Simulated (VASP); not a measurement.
# Hf3F in VASP: further runs, part 2 of 2

VASP 6.6.1.

## Step 3: Single point, LDA

The input, INCAR:

```
ALGO     = Normal         # electronic algorithm
AMIX     = 0.1          
AMIX_MAG = 0.4          
BMIX     = 1E-4         
BMIX_MAG = 1E-4         
DIPOL    = 0.5 0.5 0.345
EDIFF    = 1E-6           # SCF threshold, eV
ENCUT    = 640            # plane-wave cutoff, eV
GGA      = CA             # functional
GGA_COMPAT= False        
IDIPOL   = 3            
ISIF     = 2              # what is computed and relaxed
ISMEAR   = 0              # smearing method
KPAR     = 4            
LASPH    = True           # aspherical terms in the spheres
LCHARG   = False          # write CHGCAR
LDIPOL   = True         
LREAL    = False          # projectors in reciprocal space
LWAVE    = False          # write WAVECAR
NBANDS   = 26             # bands
NELM     = 300            # most SCF steps
NELMDL   = -8           
PREC     = Accurate       # precision mode
SIGMA    = 0.1            # smearing width, eV
```

The input, KPOINTS:

```
k-points
0
Gamma
  9 9 1
```

The input, POSCAR:

```
Hf3F
1.0
    3.0829071749      0.0000000000      0.0000000000
    0.0000000000      3.0829071749      0.0000000000
    0.0000000000      0.0000000000     21.0927836031
Hf F
3 1
Direct
    0.5000000000      0.5000000000      0.1896383178
    0.0000000000      0.0000000000      0.2867330108
    0.5000000000      0.5000000000      0.3836754672
    0.6250000000      0.6250000000      0.5197409602
```

Potentials or basis: VASP PAW LDA potentials, release 64 (Hf_pv, F).

Command:

```console
$ cat potpaw_LDA.64/Hf_pv/POTCAR potpaw_LDA.64/F/POTCAR > POTCAR
$ mpirun -np 4 vasp_std > vasp.out
```

OUTCAR:

```text
AMIX = 0.1
   AMIX_MAG = 0.4
   EDIFF = 1E-6
   ENCUT = 640
   GGA = CA
   ISIF = 2
   ISMEAR = 0
   LASPH = True
   LREAL = False
   NELM = 300
   NELMDL = -8
   PREC = Accurate

 ion  position               nearest neighbor table
   1  0.500  0.500  0.190-   2 2.99   2 2.99   2 2.99   2 2.99
   2  0.000  0.000  0.287-   3 2.99   3 2.99   3 2.99   3 2.99   1 2.99   1 2.99   1 2.99   1 2.99

   3  0.500  0.500  0.384-   2 2.99   2 2.99   2 2.99   2 2.99
   4  0.625  0.625  0.520-

  LATTYP: Found a simple tetragonal cell.
 ALAT       =     3.0829071749
 C/A-ratio  =     6.8418484263

  Lattice vectors:

 A1 = (   3.0829071749,   0.0000000000,   0.0000000000)
 A2 = (   0.0000000000,   3.0829071749,   0.0000000000)
 A3 = (   0.0000000000,   0.0000000000,  21.0927836031)

Analysis of symmetry for initial positions (statically):
=====================================================================
 Subroutine PRICEL returns:
 Original cell was already a primitive cell.

 Routine SETGRP: Setting up the symmetry group for a
 simple tetragonal supercell.

 Subroutine GETGRP returns: Found  2 space group operations
 (whereof  2 operations were pure point group operations)
 out of a pool of 16 trial point group operations.

The static configuration has the point symmetry C_1h.

Analysis of symmetry for dynamics (positions and initial velocities):
=====================================================================
 Subroutine PRICEL returns:
 Original cell was already a primitive cell.

 Routine SETGRP: Setting up the symmetry group for a
 simple tetragonal supercell.

 Subroutine GETGRP returns: Found  2 space group operations
 (whereof  2 operations were pure point group operations)
 out of a pool of 16 trial point group operations.

The dynamic configuration has the point symmetry C_1h.
[... 125 lines left out ...]
  Thomas-Fermi vector in A             =   2.058650
   LORBIT       =      0    0 simple, 1 ext, 2 COOP (PROOUT), +10 PAW based schemes
   GGA     = CA    functional components
   LHFCALC =     F    Hartree Fock is set to
   AEXX    =    0.0000 exact exchange contribution
   IVDW    =     0    specifies the selected vdW correction
   LEPSILON=     F    determine dielectric tensor
   LRPA    =     F    only Hartree local field effects (RPA)
 non-spin polarized calculation
 Gauss-broadening in eV      SIGMA  =   0.10
  energy-cutoff  :      640.00
  volume of cell :      200.47
 maximum number of plane-waves:      7414
 NGX is ok and might be reduce to    28

 dipolmoment           0.000000      0.000000     -0.005717 electrons x Angstroem

 number of electron      37.0000007 magnetization

 dipolmoment           0.000000      0.000000      0.360085 electrons x Angstroem

 Free energy of the ion-electron system (eV)
  ---------------------------------------------------
  ext. energy  EPLUGINS =         0.00000000
  ---------------------------------------------------
  free energy    TOTEN  =       -32.74443620 eV

  energy without entropy =      -32.68737533  energy(sigma->0) =      -32.71590577

 E-fermi :  -3.3902     XC(G=0):  -5.2462

 val. band max:       -3.3903791095   @ k =   0.3333   0.1111   0.0000
 cond. band min:      -3.3894822835   @ k =   0.3333   0.0000   0.0000
 fundamental gap:      0.0008968260
 Fermi energy:        -3.3902131988

 k-point     1 :       0.0000    0.0000    0.0000
  band No.  band energies     occupation
      1     -34.2465      2.00000
      2     -34.0334      2.00000
      3     -33.7990      2.00000
      4     -33.7978      2.00000
      5     -33.5595      2.00000
      6     -33.5583      2.00000
[... 685 lines left out ...]
     25       0.6838      0.00000
     26       1.5456      0.00000

 [... further k-points ...]

------------------------ aborting loop because EDIFF is reached ----------------------------------------

 vacuum level on the upper side and lower side of the slab       (xc-potential included)         3.281        -3.470

  FORCE on cell =-STRESS in cart. coord.  units (eV):
  Direction    XX          YY          ZZ          XY          YZ          ZX
  --------------------------------------------------------------------------------------
  -------------------------------------------------------------------------------------
  Total       -1.1051221     -1.1051221     -7.2460268     -0.0502125     -0.3841984     -0.3841985
  in kB       -8.8321423     -8.8321423    -57.9102879     -0.4012989     -3.0705159     -3.0705162
  external PRESSURE =     -25.1915242 kB  Pullay stress =       0.0000000 kB

 VOLUME and BASIS-vectors are now :
 -----------------------------------------------------------------------------
  energy-cutoff  :      640.00
  volume of cell :      200.47
      direct lattice vectors                 reciprocal lattice vectors
     3.082907175  0.000000000  0.000000000     0.324369157  0.000000000  0.000000000
     0.000000000  3.082907175  0.000000000     0.000000000  0.324369157  0.000000000
     0.000000000  0.000000000 21.092783603     0.000000000  0.000000000  0.047409579

 POSITION                                       TOTAL-FORCE (eV/Angst)
 -----------------------------------------------------------------------------------
      1.54145      1.54145      4.00000         0.006529      0.006529     -0.005432
      0.00000      0.00000      6.04800        -0.022529     -0.022529     -0.317938
      1.54145      1.54145      8.09278         0.156678      0.156678      3.082691
      1.92682      1.92682     10.96278        -0.140679     -0.140679     -2.759320
 -----------------------------------------------------------------------------------
    total drift:                               -0.000109     -0.000109     -0.000550

  FREE ENERGIE OF THE ION-ELECTRON SYSTEM (eV)
  ---------------------------------------------------
  free  energy   TOTEN  =       -32.7444361987 eV

  energy  without entropy=      -32.6873753343  energy(sigma->0) =      -32.71590577

 vacuum level on the upper side and lower side of the slab         7.633         0.719
```

Wall time 6.6 min (4 MPI ranks of AMD EPYC 7R43 (Zen 3), shared host); peak memory 0.38 GiB.

Results:

```
Free energy            : -32.7444 eV
Largest force          : 3.091 eV/Å
Band gap on the k mesh : zero (an odd number of electrons rules out a gap without spin polarisation)
```

Forces in eV/Å, atoms in the order of the input:
```
Hf   0.007  0.007 -0.005
Hf  -0.023 -0.023 -0.318
Hf   0.157  0.157  3.083
F   -0.141 -0.141 -2.759
```

Levels at points of the mesh, in eV from the Fermi level:
```tsv
k point	band 15	band 16	band 17	band 18	band 19	band 20	band 21	band 22	band 23	band 24
(0.00, 0.00, 0.00)	-1.21	-1.05	-0.05	-0.04	0.01	0.93	1.73	1.73	2.31	3.30
```

Caveat: spin-orbit coupling is left out, which moves the levels of the heavy elements.

## Step 4: Single point, LDA

The input, INCAR:

```
PREC = Accurate ; ENCUT = 640
EDIFF = 1E-6 ; ISMEAR = 0
SIGMA = 0.1 ; LREAL = F
LASPH = T ; NELM = 300
ALGO = Normal ; ISIF = 2
LWAVE = F ; LCHARG = T
LDIPOL = T ; IDIPOL = 3
DIPOL = 0.5 0.5 0.345 ; LVHAR = T
LVACPOTAV = T ; NBANDS = 26
GGA_COMPAT = F ; NELMDL = -8
AMIX = 0.1 ; BMIX = 1E-4
AMIX_MAG = 0.4 ; BMIX_MAG = 1E-4
KPAR = 4
```

The input, KPOINTS:

```
Automatic mesh
0
Gamma
  9 9 1
```

Changes to POSCAR since step 3:

```diff
@@ -11,2 +11,2 @@
     0.5000000000      0.5000000000      0.3836754672
-    0.6250000000      0.6250000000      0.5197409602
+    0.7500000000      0.7500000000      0.5197409602
```

Potentials or basis: VASP PAW LDA potentials, release 64 (Hf_pv, F).

Command:

```console
$ cat potpaw_LDA.64/Hf_pv/POTCAR potpaw_LDA.64/F/POTCAR > POTCAR
$ mpirun -np 4 vasp_std > vasp.out
```

OUTCAR:

```text
PREC = Accurate
   ENCUT = 640
   EDIFF = 1E-6
   ISMEAR = 0
   LREAL = F
   LASPH = T
   NELM = 300
   ISIF = 2
   NELMDL = -8
   AMIX = 0.1
   AMIX_MAG = 0.4

 ion  position               nearest neighbor table
   1  0.500  0.500  0.190-   2 2.99   2 2.99   2 2.99   2 2.99
   2  0.000  0.000  0.287-   3 2.99   3 2.99   3 2.99   3 2.99   1 2.99   1 2.99   1 2.99   1 2.99

   3  0.500  0.500  0.384-   2 2.99   2 2.99   2 2.99   2 2.99
   4  0.750  0.750  0.520-

  LATTYP: Found a simple tetragonal cell.
 ALAT       =     3.0829071749
 C/A-ratio  =     6.8418484263

  Lattice vectors:

 A1 = (   3.0829071749,   0.0000000000,   0.0000000000)
 A2 = (   0.0000000000,   3.0829071749,   0.0000000000)
 A3 = (   0.0000000000,   0.0000000000,  21.0927836031)

Analysis of symmetry for initial positions (statically):
=====================================================================
 Subroutine PRICEL returns:
 Original cell was already a primitive cell.

 Routine SETGRP: Setting up the symmetry group for a
 simple tetragonal supercell.

 Subroutine GETGRP returns: Found  2 space group operations
 (whereof  2 operations were pure point group operations)
 out of a pool of 16 trial point group operations.

The static configuration has the point symmetry C_1h.

Analysis of symmetry for dynamics (positions and initial velocities):
=====================================================================
 Subroutine PRICEL returns:
 Original cell was already a primitive cell.

 Routine SETGRP: Setting up the symmetry group for a
 simple tetragonal supercell.

 Subroutine GETGRP returns: Found  2 space group operations
 (whereof  2 operations were pure point group operations)
 out of a pool of 16 trial point group operations.

The dynamic configuration has the point symmetry C_1h.
[... 122 lines left out ...]
     AMIX_MAG =   0.40;   BMIX_MAG =  0.00
  volume/ion in A,a.u.               =      50.12       338.21
  Fermi-wavevector in a.u.,A,eV,Ry     =   0.932088  1.761392 11.820591  0.868789
  Thomas-Fermi vector in A             =   2.058650
   LORBIT       =      0    0 simple, 1 ext, 2 COOP (PROOUT), +10 PAW based schemes
   GGA     = CA    functional components
   LHFCALC =     F    Hartree Fock is set to
   AEXX    =    0.0000 exact exchange contribution
   IVDW    =     0    specifies the selected vdW correction
   LEPSILON=     F    determine dielectric tensor
   LRPA    =     F    only Hartree local field effects (RPA)
 non-spin polarized calculation
 Gauss-broadening in eV      SIGMA  =   0.10
  energy-cutoff  :      640.00
  volume of cell :      200.47
 maximum number of plane-waves:      7414
 NGX is ok and might be reduce to    28

 dipolmoment           0.000000      0.000000     -0.063245 electrons x Angstroem

 number of electron      37.0000006 magnetization

 dipolmoment           0.000000      0.000000      0.356795 electrons x Angstroem

 Free energy of the ion-electron system (eV)
  ---------------------------------------------------
  ext. energy  EPLUGINS =         0.00000000
  ---------------------------------------------------
  free energy    TOTEN  =       -32.60578991 eV

  energy without entropy =      -32.54991915  energy(sigma->0) =      -32.57785453

 E-fermi :  -3.3575     XC(G=0):  -5.2499

 val. band max:       -3.3599271878   @ k =   0.3333   0.0000   0.0000
 cond. band min:      -3.3571385004   @ k =   0.3333   0.1111   0.0000
 fundamental gap:      0.0027886875
 Fermi energy:        -3.3574550096

 k-point     1 :       0.0000    0.0000    0.0000
  band No.  band energies     occupation
      1     -34.2689      2.00000
      2     -34.0125      2.00000
      3     -33.7988      2.00000
      4     -33.7967      2.00000
      5     -33.5281      2.00000
      6     -33.5256      2.00000
[... 685 lines left out ...]
     25       0.7009      0.00000
     26       1.4357      0.00000

 [... further k-points ...]

------------------------ aborting loop because EDIFF is reached ----------------------------------------

  FORCE on cell =-STRESS in cart. coord.  units (eV):
  Direction    XX          YY          ZZ          XY          YZ          ZX
  --------------------------------------------------------------------------------------
  -------------------------------------------------------------------------------------
  Total       -1.5965654     -1.5965654     -6.4102615     -0.1092636     -0.5531440     -0.5531441
  in kB      -12.7597600    -12.7597600    -51.2308470     -0.8732355     -4.4207300     -4.4207305
  external PRESSURE =     -25.5834557 kB  Pullay stress =       0.0000000 kB

 VOLUME and BASIS-vectors are now :
 -----------------------------------------------------------------------------
  energy-cutoff  :      640.00
  volume of cell :      200.47
      direct lattice vectors                 reciprocal lattice vectors
     3.082907175  0.000000000  0.000000000     0.324369157  0.000000000  0.000000000
     0.000000000  3.082907175  0.000000000     0.000000000  0.324369157  0.000000000
     0.000000000  0.000000000 21.092783603     0.000000000  0.000000000  0.047409579

 POSITION                                       TOTAL-FORCE (eV/Angst)
 -----------------------------------------------------------------------------------
      1.54145      1.54145      4.00000         0.005574      0.005574      0.009568
      0.00000      0.00000      6.04800        -0.020816     -0.020816     -0.324311
      1.54145      1.54145      8.09278         0.214790      0.214790      2.765235
      2.31218      2.31218     10.96278        -0.199548     -0.199548     -2.450492
 -----------------------------------------------------------------------------------
    total drift:                                0.000189      0.000189      0.005729

  FREE ENERGIE OF THE ION-ELECTRON SYSTEM (eV)
  ---------------------------------------------------
  free  energy   TOTEN  =       -32.6057899130 eV

  energy  without entropy=      -32.5499191530  energy(sigma->0) =      -32.57785453

 vacuum level on the upper side and lower side of the slab         7.674         0.881
```

stdout:

```text
POSCAR found type information on POSCAR HfF
 POSCAR found :  2 types and       4 ions
 scaLAPACK will be used
 LDA part: xc-table for (Slater(with rela. corr.)+CA(PZ))
 , standard interpolation
 POSCAR, INCAR and KPOINTS ok, starting setup
 FFT: planning ... GRIDC
 FFT: planning ... GRID_SOFT
 FFT: planning ... GRID
 WAVECAR not read
 entering main loop
 -----------------------------------------------------------------------------
|                                                                             |
|           W    W    AA    RRRRR   N    N  II  N    N   GGGG   !!!           |
|           W    W   A  A   R    R  NN   N  II  NN   N  G    G  !!!           |
|           W    W  A    A  R    R  N N  N  II  N N  N  G       !!!           |
|           W WW W  AAAAAA  RRRRR   N  N N  II  N  N N  G  GGG   !            |
|           WW  WW  A    A  R   R   N   NN  II  N   NN  G    G                |
|           W    W  A    A  R    R  N    N  II  N    N   GGGG   !!!           |
|                                                                             |
|     Did not find any points to average over, which means that no vacuum     |
|     field-free region was found. Please increase the size of  your cell     |
|     in the dimension of the dipole correction to obtain accurate            |
|     workfunction values.                                                    |
|                                                                             |
 -----------------------------------------------------------------------------
```

It took 6.1 min on 4 MPI ranks of Intel Xeon Platinum 8259CL at 2.50GHz (Skylake/Cascade Lake), shared host; peak memory 0.4 GiB.

What came out:

```
Free energy            : -32.6058 eV
Largest force          : 2.782 eV/Å
Band gap on the k mesh : zero (an odd number of electrons rules out a gap without spin polarisation)
```

Forces in eV/Å, atoms in the order of the input:
```
Hf   0.006  0.006  0.010
Hf  -0.021 -0.021 -0.324
Hf   0.215  0.215  2.765
F   -0.200 -0.200 -2.450
```

Caveat: spin-orbit coupling is left out, which moves the levels of the heavy elements.

## Step 5: The runs side by side

```csv
cell,gap on the mesh (eV),largest force (eV/Å)
"as given, atomic positions A",none,0.62
"as given, atomic positions B",none,3.09
"as given, atomic positions C",none,2.78
```

Alike in all rows: task single point; level LDA; potentials or basis VASP PAW LDA potentials, release 64 (Hf_pv, F); no spin polarisation; k mesh 9 × 9 × 1; cutoff (eV) 640; smearing gaussian 0.1 eV.

Caveats: spin-orbit coupling is left out, which moves the levels of the heavy elements.

Total energies depend on the potentials used, so only differences within one code and one set of settings carry meaning.
